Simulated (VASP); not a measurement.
Si (a cell with a defect), 63 atoms in the cell. The cell holds a defect, 63 atoms: a = 10.860 Å, b = 10.860 Å, c = 10.860 Å, α = 90.00°, β = 90.00°, γ = 90.00°. 

```yaml
Program: VASP 6.6.1
Task: relaxation of the atoms
Functional: PBEsol
Potentials_or_basis: VASP PAW PBE potentials, release 64 (Si)
Cutoff: 520 eV
k_mesh: 1 × 1 × 1
Occupations: fermi-dirac, width 0.02 eV
Spin: no spin polarisation
Dipole_correction: no
Further_INCAR_settings: LREAL = Auto; ALGO = Normal; EDIFF = 1e-06; IBRION = 2; EDIFFG = -0.03; NSW = 80
```

Potentials or basis: VASP PAW PBE potentials, release 64 (Si).

Launch:

```sh
$ cat potpaw_PBE.64/Si/POTCAR > POTCAR
$ mpirun -np 4 vasp_gam > vasp.out
```

Hardware: 4 MPI ranks on Oxide Virtual Turin-like Processor, on a shared host.

**Question.** Estimate the wall time of this run.

**Answer.** It took 10 min on 4 MPI ranks on Oxide Virtual Turin-like Processor, with other jobs on the host, peak memory 0.37 GiB a rank. Counts: scf iterations 83, k points 1, ion steps 12.
